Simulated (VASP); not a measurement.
HoNb2As3, 6 atoms in the cell. The structure is tetragonal, space group I4/mmm (No. 139). Conventional cell: a = 5.435 Å, b = 5.435 Å, c = 9.860 Å, α = 90.00°, β = 90.00°, γ = 90.00°. Ho (site symmetry 4/mmm) has 8 As at 2.72 to 3.84 Å and 8 Nb at 3.67 Å within 3.9 Å. Within 3.3 Å of Nb (site symmetry -4m2) lie 2 As at 2.46 Å. Within 3.3 Å of As (site symmetry mmm) lie 2 Nb at 2.46 Å and 2 Ho at 2.72 Å and 2 As at 2.72 Å. Within 3.9 Å of As (site symmetry 4/mmm) lie 4 As at 2.72 Å and 8 Nb at 3.67 Å and 4 Ho at 3.84 Å. The cell was generated, and may not be a known phase.

```yaml
Program: VASP 6.6.1
Task: relaxation of cell and atoms
Functional: PBE
Potentials_or_basis: VASP PAW PBE potentials, release 64 (Ho_3, Nb_sv, As), 4f in core
Cutoff: 500 eV
k_mesh: 10 × 10 × 10
Occupations: gaussian, width 0.1 eV
Spin: no spin polarisation
Dipole_correction: no
Further_INCAR_settings: ALGO = Normal; EDIFF = 1e-07; IBRION = 2; EDIFFG = -0.01; NSW = 100; ISIF = 3
```

Potentials or basis: VASP PAW PBE potentials, release 64 (Ho_3, Nb_sv, As), 4f in core.

Command:

```console
$ cat potpaw_PBE.64/Ho_3/POTCAR potpaw_PBE.64/Nb_sv/POTCAR potpaw_PBE.64/As/POTCAR > POTCAR
$ mpirun -np 1 vasp_std > vasp.out
```

Hardware: 1 thread of AMD EPYC 9R45 96-Core Processor (Zen 5), with other jobs on the host.

Question: How long does it take, and how much memory?

Answer: Run time: 22 min on 1 thread of AMD EPYC 9R45 96-Core Processor (Zen 5) (shared host), peak memory 0.61 GiB. Counts: scf iterations 55, k points 102, ion steps 5.
